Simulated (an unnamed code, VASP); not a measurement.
# Two plane-wave programs on SnTe2

Contents of INCAR:

```
ALGO = Normal
EDIFF = 1E-6
ENCUT = 500
GGA = CA
GGA_COMPAT = False
ISIF = 2
ISMEAR = -1
LASPH = True
LCHARG = False
LREAL = False
LWAVE = False
NBANDS = 20
NELM = 120
PREC = Accurate
SIGMA = 0.02
```

File KPOINTS:

```
k-points
0
Gamma
  6 6 6
```

Contents of POSCAR:

```
SnTe2
1.0
    2.0775601589      1.1994799170      6.1992354730
   -2.0775601589      1.1994799170      6.1992354730
    0.0000000000     -2.3989598340      6.1992354730
Sn Te
1 2
Direct
   -0.0010738717     -0.0010738717     -0.0010738717
    0.4360168982      0.4360168982      0.4360168982
    0.2317236401      0.2317236401      0.2317236401
```

Input for the unnamed code:

```yaml
crystal:
  lattice:
    - [2.0775601589, 1.199479917, 6.199235473]
    - [-2.0775601589, 1.199479917, 6.199235473]
    - [0.0, -2.398959834, 6.199235473]
  atoms:
    - { symbol: Sn, position: [-0.0010738717, -0.0010738717, -0.0010738717] }
    - { symbol: Te, position: [0.4360168982, 0.4360168982, 0.4360168982] }
    - { symbol: Te, position: [0.2317236401, 0.2317236401, 0.2317236401] }
kpoints:
  mp_grid: { grid: [6, 6, 6] }
hamiltonian:
  xc: lda
scf:
  occupations: { method: fermi_dirac, width: 0.02 }
  n_extra_bands: 4
output:
  forces: true
  stress: true
  eigenvalues: true
```

Alike in both runs: task single point; functional LDA; k mesh 6 × 6 × 6; occupations fermi-dirac, width 0.02 eV; no spin polarisation.

|  | VASP | unnamed code |
| --- | --- | --- |
| version | VASP 6.6.1 | unnamed code |
| potentials or method | VASP PAW LDA potentials, release 64 (Sn_d, Te) | plane waves |
| plane-wave cutoff (eV) | 500 | 420 |
| valence electrons in the cell | 26 | 46 |

```csv
,VASP,unnamed code,unnamed code less VASP
pressure (GPa),-1.9,-2.0,-0.05
"traceless stress, the component that is largest in VASP (GPa)",-0.26,-0.30,-0.036
rms of the force components (eV/Å),0.087,0.084,-0.0035
```

LDA's correlation is that of Perdew and Zunger in VASP and of Perdew and Wang (1992) in the unnamed code. Atom by atom the forces differ by 0.003 eV/Å (rms over components). VASP's potentials hold 26 valence electrons a cell and the unnamed code's 46, so a difference there can come from the potentials and not from the codes.

Spin-orbit coupling is off throughout.

Run times:

- unnamed code: 3.4 s of wall time on 4 threads of an Arm Neoverse N1, started by `dft run input.yaml --threads 4 --pin off --max-ram 3686MiB --backend cpu --events-out ev --progress --plain --runs-dir out`.

Each run was timed once on a shared host, so it is rough. A run may also have computed things that aren't shown. The unnamed code was a development build.
